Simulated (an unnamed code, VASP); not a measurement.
One calculation of Li3V, two programs

Contents of INCAR:

```
SYSTEM = Li3V
  PREC = Accurate
  ENCUT = 750
  EDIFF = 1E-7
  ISMEAR = 0
  SIGMA = 0.1
  LREAL = .FALSE.
  LASPH = .TRUE.
  NELM = 200
  ALGO = Normal
  ISIF = 3
  LWAVE = .FALSE.
  LCHARG = .FALSE.
  ISPIN = 2
  MAGMOM = 0 0 0 3.33
  LORBIT = 11
  LMAXMIX = 4
  GGA = PE
  IBRION = 2
  NSW = 100
  EDIFFG = -0.01
  GGA_COMPAT = .FALSE.
  NELMIN = 4
```

The input KPOINTS:

```
regular mesh
0
G
  12 12 12
  0 0 0
```

Contents of POSCAR:

```
Li3V
1.0
    0.0000000000      3.3188692365      3.3188692365
    3.3188692365      0.0000000000      3.3188692365
    3.3188692365      3.3188692365      0.0000000000
Li V
3 1
Direct
    0.5000000000      0.5000000000      0.5000000000
    0.2500000000      0.2500000000      0.2500000000
    0.7500000000      0.7500000000      0.7500000000
    0.0000000000      0.0000000000      0.0000000000
```

Input for the unnamed code:

```yaml
crystal:
  lattice:
    - [0.0, 3.3188692365, 3.3188692365]
    - [3.3188692365, 0.0, 3.3188692365]
    - [3.3188692365, 3.3188692365, 0.0]
  atoms:
    - { symbol: Li, position: [0.5, 0.5, 0.5] }
    - { symbol: Li, position: [0.25, 0.25, 0.25] }
    - { symbol: Li, position: [0.75, 0.75, 0.75] }
    - { symbol: V, position: [0.0, 0.0, 0.0], spin: 3.33 }
basis:
  ecutwfc: 420
kpoints:
  mp_grid: { grid: [12, 12, 12] }
hamiltonian:
  xc: pbe
scf:
  occupations: { method: gaussian, width: 0.1 }
output:
  forces: true
  stress: true
  eigenvalues: true
  populations: true
magnetization:
  spin_polarized: true
relax:
  adjacent_minimum: "off"
  f_tol: 0.01
  max_steps: 80
  cell: { stress_tol: 0.05 }
```

Change from the starting cell: species swapped into the Ni3Sn type (Fm-3m, No. 225).

Alike in both runs: task relaxation of cell and atoms; functional PBE; k mesh 12 × 12 × 12; occupations gaussian, width 0.1 eV; collinear spin.

```csv
,VASP,unnamed code
version,VASP 6.6.1,unnamed code
potentials or method,"VASP PAW PBE potentials, release 64 (Li_sv, V_sv)","scalar-relativistic, plane waves, PAW"
plane-wave cutoff (eV),750,420
valence electrons in the cell,22,22
```

|  | VASP | unnamed code | unnamed code less VASP |
| --- | --- | --- | --- |
| gap on the k mesh at the Fermi level, each at its own relaxed structure (eV) | none | none | - |
| net moment per atom (μB) | 1.03 | 1.03 | -0.001 |
| size of the moment on the site where the two differ most (μB) | 0.02 | 0.12 | +0.098 |
| relaxed volume (Å³/atom) | 18.28 | 18.28 | 0.000 |
| relaxed length of the cell vector where the two differ most in proportion (Å) | 4.694 | 4.694 | 0.0000 |

Site moments also hang on the region over which each program counts them. A gap of «none» marks a metal or a gap that the smearing closes. The unnamed code's warnings: given moment on shells.

Noted on VASP's run: the relaxation stopped at its first step, so nothing moved.

How long it took:

|  | unnamed code | VASP |
| --- | --- | --- |
| wall time | 12 s | not given |
| run on | 1 thread | 1 core |
| processor | Intel Xeon 6975P-C (Granite Rapids) | virtual AMD Turin |
| launch command | `dft run input.yaml --threads 1 --pin off --max-ram 2048MiB --backend cpu --events-out ev --progress --plain --runs-dir out` | `mpirun -np 1 vasp_std > vasp.out` |

Each run was timed once on a host shared with other jobs, which can slow it. The unnamed code's time covers its whole relaxation, of 2 steps. The unnamed code was a development build. These times show the scale of the cost.
